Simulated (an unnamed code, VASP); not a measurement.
# One calculation of ZrSe2, two programs

```
Se Zr
1.0
     3.75641    0.00000    0.00000
    -1.87821    3.25315    0.00000
     0.00000    0.00000   21.18849
Se Zr
2 1
Direct
  0.66667 0.33333 0.42476
  0.33333 0.66667 0.57524
  0.00000 0.00000 0.50000
```

Alike in both runs: task single point; functional PBE; dispersion D3(BJ); k mesh 33 × 33 × 1; occupations gaussian, width 0.05 eV; no spin polarisation.

|  | VASP | unnamed code |
| --- | --- | --- |
| version | VASP 6.6.1 | unnamed code |
| potentials or method | VASP PAW PBE potentials, release 64 (Se, Zr_sv) | scalar-relativistic, plane waves, PAW |
| plane-wave cutoff (eV) | 400 | 420 |
| valence electrons in the cell | 24 | 44 |

```tsv
	VASP	unnamed code	unnamed code less VASP
gap on the k mesh at the Fermi level (eV)	0.38	0.39	+0.001
rms of the force components (eV/Å)	0.003	0.006	+0.0024
```

VASP's potentials hold 24 valence electrons a cell and the unnamed code's 44, so a difference there can come from the potentials and not from the codes.

Run times:

|  | VASP | unnamed code |
| --- | --- | --- |
| wall time | not given | 47 s |
| run on | 1 core | 4 threads |
| processor | AMD EPYC 9755 | Arm Neoverse N1 |
| launch command | `mpirun -np 1 vasp_std > vasp.out` | `dft run input.yaml --threads 4 --pin off --max-ram 5898MiB --backend cpu --events-out ev --progress --plain --runs-dir out` |

Each run was timed once on a host shared with other jobs, which can slow it. A run may also have computed things that aren't shown. The unnamed code was a development build.
